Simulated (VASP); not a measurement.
# CsLiAcO3 (R3m) in VASP: further runs

Runs on CsLiAcO3. Level: PBE. Tasks: single point, relaxation of shape and atoms at fixed volume.

Program: VASP 6.6.1. These are calculated values, not measurements. Logs are shortened: lines on timing, memory, paths and dates and some standing lists are left out, and cuts for length are marked.

### 1 The cell of the first run

It takes space group R3m (No. 160, trigonal). The conventional cell has a = 6.481 Å, b = 6.481 Å, c = 9.578 Å, α = 90.00°, β = 90.00°, γ = 120.00°. Ac (site symmetry 3m) has 6 O at 2.38 to 2.57 Å and 1 Li at 2.71 Å within 3.1 Å. Cs (site symmetry 3m) has 4 Li at 3.00 to 3.75 Å and 9 O at 3.25 to 3.30 Å and 4 Ac at 3.80 to 3.86 Å within 4.0 Å. Li (site symmetry 3m) has 3 O at 1.93 Å within 2.6 Å. O (site symmetry m) has 1 Li at 1.93 Å and 2 Ac at 2.38 to 2.57 Å within 2.6 Å.

### 2 Single point, PBE

File INCAR:

```
SYSTEM = CsLiAcO3
PREC = Accurate ; ENCUT = 520
EDIFF = 1E-7 ; ISMEAR = 0
SIGMA = 0.05 ; LREAL = .False.
LASPH = .True. ; NELM = 100
ALGO = Normal ; ISIF = 2
LWAVE = .False. ; LCHARG = .False.
GGA = PE ; NBANDS = 30
```

File KPOINTS:

```
regular mesh
0
Gamma
  6 6 6
  0 0 0
```

File POSCAR:

```
CsLiAcO3
1.0
    3.2405067837      1.8709074638      3.1926900373
   -3.2405067837      1.8709074638      3.1926900373
    0.0000000000     -3.7418149278      3.1926900372
Ac Cs Li O
1 1 1 3
Direct
    0.5370994949      0.5370994949      0.5370994949
    0.9405592797      0.9405592797      0.9405592797
    0.2542185131      0.2542185131      0.2542185131
    0.4950169311      0.0285741902      0.4950169311
    0.4950169311      0.4950169311      0.0285741902
    0.0285741902      0.4950169311      0.4950169311
```

Potentials or basis: VASP PAW PBE potentials, release 64 (Ac, Cs_sv, Li_sv, O).

Command:

```bash
$ cat potpaw_PBE.64/Ac/POTCAR potpaw_PBE.64/Cs_sv/POTCAR potpaw_PBE.64/Li_sv/POTCAR potpaw_PBE.64/O/POTCAR > POTCAR
$ mpirun -np 1 vasp_std > vasp.out
```

OUTCAR:

```text
SYSTEM = CsLiAcO3
   PREC = Accurate
   ENCUT = 520
   EDIFF = 1E-7
   ISMEAR = 0
   LREAL = .False.
   LASPH = .True.
   NELM = 100
   ISIF = 2
   GGA = PE

 ion  position               nearest neighbor table
   1  0.537  0.537  0.537-   5 2.38   4 2.38   6 2.38   5 2.57   4 2.57   6 2.57   3 2.71
   2  0.941  0.941  0.941-
   3  0.254  0.254  0.254-   5 1.93   4 1.93   6 1.93   1 2.71
   4  0.495  0.029  0.495-   3 1.93   1 2.38   1 2.57
   5  0.495  0.495  0.029-   3 1.93   1 2.38   1 2.57
   6  0.029  0.495  0.495-   3 1.93   1 2.38   1 2.57

  LATTYP: Found a trigonal (rhomboedric) cell.
 ALAT       =     4.9187852797
 COS(alpha) =     0.1319592046

  Lattice vectors:

 A1 = (   3.2405067837,   1.8709074638,   3.1926900373)
 A2 = (  -3.2405067837,   1.8709074638,   3.1926900373)
 A3 = (   0.0000000000,  -3.7418149278,   3.1926900372)

Analysis of symmetry for initial positions (statically):
=====================================================================
 Subroutine PRICEL returns:
 Original cell was already a primitive cell.

 Routine SETGRP: Setting up the symmetry group for a
 trigonal (rhombohedral) supercell.

 Subroutine GETGRP returns: Found  6 space group operations
 (whereof  6 operations were pure point group operations)
 out of a pool of 12 trial point group operations.

The static configuration has the point symmetry C_3v.

Analysis of symmetry for dynamics (positions and initial velocities):
=====================================================================
 Subroutine PRICEL returns:
 Original cell was already a primitive cell.

 Routine SETGRP: Setting up the symmetry group for a
 trigonal (rhombohedral) supercell.

 Subroutine GETGRP returns: Found  6 space group operations
 (whereof  6 operations were pure point group operations)
 out of a pool of 12 trial point group operations.

The dynamic configuration has the point symmetry C_3v.

 Subroutine INISYM returns: Found  6 space group operations
 (whereof  6 operations are pure point group operations),
 and found     1 'primitive' translations

----------------------------------------------------------------------------------------

                                     Primitive cell

  volume of cell :     116.1377

  direct lattice vectors                    reciprocal lattice vectors
     3.240506784  1.870907464  3.192690037     0.154296853  0.089083330  0.104405166
    -3.240506784  1.870907464  3.192690037    -0.154296853  0.089083330  0.104405166
     0.000000000 -3.741814928  3.192690037     0.000000000 -0.178166660  0.104405166

[... 91 lines left out ...]
   EDIFF  = 0.1E-06   stopping-criterion for ELM
   LREAL  =      F    real-space projection
   EDIFFG = 0.1E-05   stopping-criterion for IOM
   NSW    =      0    number of steps for IOM
   IBRION =     -1    ionic relax: 0-MD 1-quasi-New 2-CG
   NFREE  =      0    steps in history (QN), initial steepest desc. (CG)
   ISIF   =      2    stress and relaxation
   ISYM   =      2    0-nonsym 1-usesym 2-fastsym
   POTIM  = 0.5000    time-step for ionic-motion
   TEBEG  =    0.0;   TEEND  =   0.0 temperature during run
   PSTRESS=    0.0 pullay stress
   NELECT =      41.0000    total number of electrons
   NUPDOWN=      -1.0000    fix difference up-down
   EMIN   =  10.00;   EMAX   =-10.00  energy-range for DOS
   EFERMI =   0.00;   METHOD = LEGACY
   ISMEAR =     0;   SIGMA  =   0.05  broadening in eV -4-tet -1-fermi 0-gaus
   EFERMI_NEDOS =   21; number of points for ismear=-14 and -15
   IALGO  =     38    algorithm
   IMIX   =      4    mixing-type and parameters
     AMIX     =   0.40;   BMIX     =  1.00
     AMIX_MAG =   1.60;   BMIX_MAG =  1.00
  volume/ion in A,a.u.               =      19.36       130.62
  Fermi-wavevector in a.u.,A,eV,Ry     =   1.157031  2.186472 18.214405  1.338721
  Thomas-Fermi vector in A             =   2.293646
   LORBIT       =      0    0 simple, 1 ext, 2 COOP (PROOUT), +10 PAW based schemes
   GGA     = PE    functional components
   LHFCALC =     F    Hartree Fock is set to
   AEXX    =    0.0000 exact exchange contribution
   IVDW    =     0    specifies the selected vdW correction
   LEPSILON=     F    determine dielectric tensor
   LRPA    =     F    only Hartree local field effects (RPA)
 non-spin polarized calculation
 Gauss-broadening in eV      SIGMA  =   0.05
  energy-cutoff  :      520.00
  volume of cell :      116.14
 maximum number of plane-waves:      3142
 NGX is ok and might be reduce to    40
   NGX = 19   NGY = 19   NGZ = 19

 number of electron      41.0000009 magnetization

 Free energy of the ion-electron system (eV)
  ---------------------------------------------------
  ext. energy  EPLUGINS =         0.00000000
  ---------------------------------------------------
  free energy    TOTEN  =       -33.47321704 eV

  energy without entropy =      -33.47140902  energy(sigma->0) =      -33.47231303

 E-fermi :   1.9257     XC(G=0):  -9.2618

 val. band max:        1.8974308831   @ k =   0.5000   0.5000   0.3333
 cond. band min:       1.9479162860   @ k =   0.1667  -0.0000  -0.0000
 fundamental gap:      0.0504854029
 Fermi energy:         1.9257472205

 k-point     1 :       0.0000    0.0000    0.0000
  band No.  band energies     occupation
      1     -41.6776      2.00000
      2     -29.9267      2.00000
      3     -18.2671      2.00000
      4     -13.5960      2.00000
      5     -13.5960      2.00000
      6     -13.4697      2.00000
[... 781 lines left out ...]
     29      10.2706      0.00000
     30      10.3707      0.00000

 [... further k-points ...]
[... 5 lines left out ...]
  --------------------------------------------------------------------------------------
  -------------------------------------------------------------------------------------
  Total        0.0539768      0.0539768      0.0465334      0.0000000     -0.0000000      0.0000000
  in kB        0.7446371      0.7446371      0.6419508      0.0000000     -0.0000000      0.0000000
  external PRESSURE =       0.7104083 kB  Pullay stress =       0.0000000 kB

 VOLUME and BASIS-vectors are now :
 -----------------------------------------------------------------------------
  energy-cutoff  :      520.00
  volume of cell :      116.14
      direct lattice vectors                 reciprocal lattice vectors
     3.240506784  1.870907464  3.192690037     0.154296853  0.089083330  0.104405166
    -3.240506784  1.870907464  3.192690037    -0.154296853  0.089083330  0.104405166
     0.000000000 -3.741814928  3.192690037     0.000000000 -0.178166660  0.104405166

 POSITION                                       TOTAL-FORCE (eV/Angst)
 -----------------------------------------------------------------------------------
      0.00000     -0.00000      5.14438        -0.000000     -0.000000      0.007809
      0.00000     -0.00000      9.00874        -0.000000     -0.000000      0.005301
      0.00000     -0.00000      2.43492        -0.000000      0.000000     -0.025160
      1.51151     -0.87267      3.25210         0.002550     -0.001472      0.004017
      0.00000      1.74534      3.25210        -0.000000      0.002944      0.004017
     -1.51151     -0.87267      3.25210        -0.002550     -0.001472      0.004017
 -----------------------------------------------------------------------------------
    total drift:                               -0.000000      0.000000     -0.000075

  FREE ENERGIE OF THE ION-ELECTRON SYSTEM (eV)
  ---------------------------------------------------
  free  energy   TOTEN  =       -33.4732170401 eV

  energy  without entropy=      -33.4714090163  energy(sigma->0) =      -33.47231303
```

OSZICAR:

```text
N       E                     dE             d eps       ncg     rms          rms(c)
DAV:   1     0.430208808072E+03    0.43021E+03   -0.17529E+04  1920   0.129E+03
DAV:   2     0.821943617402E+01   -0.42199E+03   -0.40951E+03  2554   0.332E+02
DAV:   3    -0.363516357109E+02   -0.44571E+02   -0.44054E+02  2486   0.121E+02
DAV:   4    -0.398668912540E+02   -0.35153E+01   -0.35003E+01  3596   0.293E+01
DAV:   5    -0.400163678397E+02   -0.14948E+00   -0.14924E+00  2774   0.495E+00    0.219E+01
DAV:   6    -0.335973110236E+02    0.64191E+01   -0.29122E+01  2262   0.317E+01    0.167E+01
DAV:   7    -0.336005128256E+02   -0.32018E-02   -0.40123E+00  2672   0.114E+01    0.892E+00
DAV:   8    -0.334954042592E+02    0.10511E+00   -0.78794E-01  2680   0.509E+00    0.135E+00
DAV:   9    -0.334712518791E+02    0.24152E-01   -0.27599E-01  2722   0.260E+00    0.497E-01
DAV:  10    -0.334722106143E+02   -0.95874E-03   -0.30697E-02  2520   0.970E-01    0.147E-01
DAV:  11    -0.334730478459E+02   -0.83723E-03   -0.22778E-03  2840   0.293E-01    0.657E-02
DAV:  12    -0.334732108435E+02   -0.16300E-03   -0.40885E-04  2600   0.103E-01    0.181E-02
DAV:  13    -0.334732157663E+02   -0.49229E-05   -0.63475E-05  3320   0.435E-02    0.907E-03
DAV:  14    -0.334732167653E+02   -0.99898E-06   -0.10739E-05  2384   0.174E-02    0.253E-03
DAV:  15    -0.334732169856E+02   -0.22028E-06   -0.12293E-06  2648   0.647E-03    0.128E-03
DAV:  16    -0.334732170401E+02   -0.54531E-07   -0.14860E-07  2136   0.220E-03
   1 F= -.33473217E+02 E0= -.33472313E+02  d E =-.180802E-02
```

stdout:

```text
POSCAR found type information on POSCAR AcCsLiO
 POSCAR found :  4 types and       6 ions
 scaLAPACK will be used
 LDA part: xc-table for (Slater+PW92), standard interpolation
 POSCAR, INCAR and KPOINTS ok, starting setup
 FFT: planning ... GRIDC
 FFT: planning ... GRID_SOFT
 FFT: planning ... GRID
 WAVECAR not read
 entering main loop
```

Run time: 78 s. Hardware: 1 thread of Intel Xeon 6975P-C (Granite Rapids), shared host; peak memory 0.32 GiB.

Results:

```
Free energy            : -33.4732 eV
Largest force          : 0.025 eV/Å
Band gap on the k mesh : zero (an odd number of electrons rules out a gap without spin polarisation)
```

Forces on the atoms (eV/Å):
```
Ac   0.000  0.000  0.008
Cs   0.000  0.000  0.005
Li   0.000  0.000 -0.025
O    0.003 -0.001  0.004
O    0.000  0.003  0.004
O   -0.003 -0.001  0.004
```

Levels at points of the mesh, in eV from the Fermi level:
```tsv
k point	band 19	band 20	band 21	band 22	band 23	band 24
(0.00, 0.00, 0.00)	-0.06	0.11	0.11	3.59	4.88	4.88
(0.50, 0.00, 0.00)	-0.59	0.09	0.23	4.65	5.85	5.85
(0.50, 0.50, 0.00)	-0.34	-0.18	0.21	5.24	5.87	6.39
(0.50, 0.50, 0.50)	-0.28	-0.28	0.05	5.47	6.35	6.35
```

Caveat: the cutoff is under 1.25 times the usual one of these potentials, so pressure, stress and relaxed cells hold a basis-set (Pulay) error; spin-orbit coupling is left out, which moves the levels of the heavy elements; an odd number of electrons without spin polarisation forces a metal; a magnetic or distorted state may lie lower.

### 3 Relaxation of shape and atoms at fixed volume, PBE

File INCAR:

```
ALGO = Normal
EDIFF = 1E-6
EDIFFG = -0.01
ENCUT = 600
GGA = PE
IBRION = 2
ISIF = 4
ISMEAR = 0
LASPH = True
LCHARG = False
LREAL = False
LWAVE = False
NELM = 100
NSW = 60
PREC = Accurate
SIGMA = 0.05
```

File KPOINTS:

```
k-points
0
Gamma
  6 6 6
```

File POSCAR:

```
CsLiAcO3
1.0
    3.2416460680      1.8715652299      3.1904462746
   -3.2416460680      1.8715652299      3.1904462746
    0.0000000000     -3.7431304599      3.1904462745
Ac Cs Li O
1 1 1 3
Direct
    0.5396283206      0.5396283206      0.5396283206
    0.9438206540      0.9438206540      0.9438206540
    0.2550055962      0.2550055962      0.2550055962
    0.4917262675      0.0285782344      0.4917262675
    0.4917262675      0.4917262675      0.0285782344
    0.0285782344      0.4917262675      0.4917262675
```

Potentials or basis: VASP PAW PBE potentials, release 64 (Ac, Cs_sv, Li_sv, O).

Command:

```bash
$ cat potpaw_PBE.64/Ac/POTCAR potpaw_PBE.64/Cs_sv/POTCAR potpaw_PBE.64/Li_sv/POTCAR potpaw_PBE.64/O/POTCAR > POTCAR
$ mpirun -np 1 vasp_std > vasp.out
```

Run time: 4 min. Hardware: 1 thread of Intel Xeon 6975P-C (Granite Rapids), shared host; peak memory 0.34 GiB.

The run converged. Its results:

- Free energy: -33.4791 eV
- Energy gained by relaxing: 1.1 meV/atom
- Ionic steps: 8
- Pressure after relaxing: 0.0 GPa
- Largest force after relaxing: 0.007 eV/Å
- Band gap on the k mesh: zero (an odd number of electrons rules out a gap without spin polarisation)

Forces on the atoms (eV/Å):
```
Ac   0.000  0.000  0.004
Cs   0.000  0.000 -0.007
Li   0.000  0.000  0.000
O    0.004 -0.002  0.001
O    0.000  0.005  0.001
O   -0.004 -0.002  0.001
```

Stress tensor (GPa, compression positive):
```
-0.02  0.00  0.00
 0.00 -0.02  0.00
 0.00  0.00 -0.10
```

The path:
```
step  energy change (eV)  largest force (eV/Å)  pressure (GPa)  volume (Å³)
   1              0.0000                0.1669            0.30       116.14
   2             -0.0026                0.1048            0.22       116.14
   3             -0.0051                0.0598            0.03       116.14
   4             -0.0051                0.0611            0.01       116.14
   5             -0.0061                0.0446           -0.06       116.14
   6             -0.0061                0.0438           -0.08       116.14
   7             -0.0063                0.0346           -0.08       116.14
   8             -0.0066                0.0072           -0.05       116.14
```

Final structure:
```cif
data_structure
_symmetry_space_group_name_H-M 'P 1'
_symmetry_Int_Tables_number 1
_cell_length_a 4.9189
_cell_length_b 4.9189
_cell_length_c 4.9189
_cell_angle_alpha 82.404
_cell_angle_beta 82.404
_cell_angle_gamma 82.404
_cell_volume 116.14
loop_
_atom_site_label
_atom_site_type_symbol
_atom_site_fract_x
_atom_site_fract_y
_atom_site_fract_z
_atom_site_occupancy
Ac1 Ac 0.53706 0.53706 0.53706 1
Cs1 Cs 0.94100 0.94100 0.94100 1
Li1 Li 0.25387 0.25387 0.25387 1
O1 O 0.49495 0.02865 0.49495 1
O2 O 0.49495 0.49495 0.02865 1
O3 O 0.02865 0.49495 0.49495 1
```

Levels at points of the mesh, in eV from the Fermi level:
| k point | band 18 | band 19 | band 20 | band 21 | band 22 | band 23 | band 24 |
| --- | --- | --- | --- | --- | --- | --- | --- |
| (0.00, 0.00, 0.00) | -0.28 | -0.06 | 0.11 | 0.11 | 3.59 | 4.87 | 4.87 |
| (0.50, 0.00, 0.00) | -0.79 | -0.58 | 0.09 | 0.23 | 4.65 | 5.85 | 5.85 |
| (0.50, 0.50, 0.00) | -0.85 | -0.34 | -0.18 | 0.21 | 5.25 | 5.86 | 6.38 |
| (0.50, 0.50, 0.50) | -1.35 | -0.27 | -0.27 | 0.05 | 5.48 | 6.35 | 6.35 |

Caveat: the cutoff is under 1.25 times the usual one of these potentials, so pressure, stress and relaxed cells hold a basis-set (Pulay) error; spin-orbit coupling is left out, which moves the levels of the heavy elements; an odd number of electrons without spin polarisation forces a metal; a magnetic or distorted state may lie lower.

### 4 Single point, PBE

This run uses another cell than the first one, of 21.61 Å³/atom.

File INCAR:

```
PREC     = Accurate       # precision mode
ENCUT    = 520            # plane-wave cutoff, eV
EDIFF    = 1E-6           # SCF threshold, eV
ISMEAR   = 0              # smearing method
SIGMA    = 0.05           # smearing width, eV
LREAL    = False          # projectors in reciprocal space
LASPH    = True           # aspherical terms in the spheres
NELM     = 100            # most SCF steps
ALGO     = Normal         # electronic algorithm
ISIF     = 2              # what is computed and relaxed
LWAVE    = False          # write WAVECAR
LCHARG   = False          # write CHGCAR
GGA      = PE             # functional
NBANDS   = 30             # bands
```

File KPOINTS:

```
Automatic mesh
0
Gamma
  4 4 4
```

File POSCAR:

```
CsLiAcO3
1.0
    3.3717683600      1.9466913703      3.2917593524
   -3.3717683600      1.9466913703      3.2917593524
    0.0000000000     -3.8933827406      3.2917593524
Ac Cs Li O
1 1 1 3
Direct
    0.5375326700      0.5375326700      0.5375326700
    0.9408580000      0.9408580000      0.9408580000
    0.2527486700      0.2527486700      0.2527486700
    0.4940700000      0.0312060000      0.4940700000
    0.4940700000      0.4940700000      0.0312060000
    0.0312060000      0.4940700000      0.4940700000
```

Command:

```bash
$ cat potpaw_PBE.64/Ac/POTCAR potpaw_PBE.64/Cs_sv/POTCAR potpaw_PBE.64/Li_sv/POTCAR potpaw_PBE.64/O/POTCAR > POTCAR
$ mpirun -np 1 vasp_std > vasp.out
```

Run time: 33 s. Hardware: 1 thread of Intel Xeon 6975P-C (Granite Rapids), shared host; peak memory 0.27 GiB.

It converged, with:

| Property | Result |
| --- | --- |
| Free energy | -33.2811 eV |
| Largest force | 0.420 eV/Å |
| Band gap on the k mesh | zero (an odd number of electrons rules out a gap without spin polarisation) |

Forces in eV/Å, atoms in the order of the input:
```
Ac   0.000  0.000  0.303
Cs   0.000  0.000 -0.114
Li   0.000  0.000  0.420
O   -0.008  0.005 -0.203
O    0.000 -0.009 -0.203
O    0.008  0.005 -0.203
```

Levels at points of the mesh, in eV from the Fermi level:
| k point | band 16 | band 17 | band 18 | band 19 | band 20 | band 21 | band 22 | band 23 | band 24 | band 25 |
| --- | --- | --- | --- | --- | --- | --- | --- | --- | --- | --- |
| (0.00, 0.00, 0.00) | -0.36 | -0.36 | -0.29 | -0.16 | -0.07 | -0.07 | 3.29 | 4.81 | 4.81 | 5.60 |
| (0.50, 0.00, 0.00) | -0.91 | -0.78 | -0.68 | -0.40 | -0.09 | 0.08 | 4.49 | 5.43 | 5.62 | 6.17 |
| (0.50, 0.50, 0.00) | -1.06 | -1.04 | -0.70 | -0.27 | -0.06 | 0.05 | 5.04 | 5.54 | 6.05 | 6.42 |
| (0.50, 0.50, 0.50) | -1.30 | -1.20 | -1.20 | -0.15 | -0.15 | 0.13 | 5.25 | 6.07 | 6.07 | 6.48 |

Caveat: the cutoff is under 1.25 times the usual one of these potentials, so pressure, stress and relaxed cells hold a basis-set (Pulay) error; spin-orbit coupling is left out, which moves the levels of the heavy elements; an odd number of electrons without spin polarisation forces a metal; a magnetic or distorted state may lie lower.

### 5 Summary

```tsv
task	cell	k mesh	cutoff (eV)	gap on the mesh (eV)	largest force (eV/Å)
single point	a = 4.919 Å, angles 82.4°, 6 atoms, atomic positions A	6 × 6 × 6	520	none	0.03
relaxation of shape and atoms at fixed volume	relaxed from a = 4.918 Å, angles 82.5°, 6 atoms, atomic positions B	6 × 6 × 6	600	none	0.01
single point	a = 5.098 Å, angles 82.8°, 6 atoms, atomic positions C	4 × 4 × 4	520	none	0.42
```

Alike in all rows: level PBE; potentials or basis VASP PAW PBE potentials, release 64 (Ac, Cs_sv, Li_sv, O); no spin polarisation; smearing gaussian 0.05 eV.

Caveats: the cutoff is under 1.25 times the usual one of these potentials, so pressure, stress and relaxed cells hold a basis-set (Pulay) error; spin-orbit coupling is left out, which moves the levels of the heavy elements; an odd number of electrons without spin polarisation forces a metal; a magnetic or distorted state may lie lower.

Total energies depend on the potentials used, so only differences within one code and one set of settings carry meaning.

The gap in the log of VASP goes by the Fermi energy; the results here count the filled bands.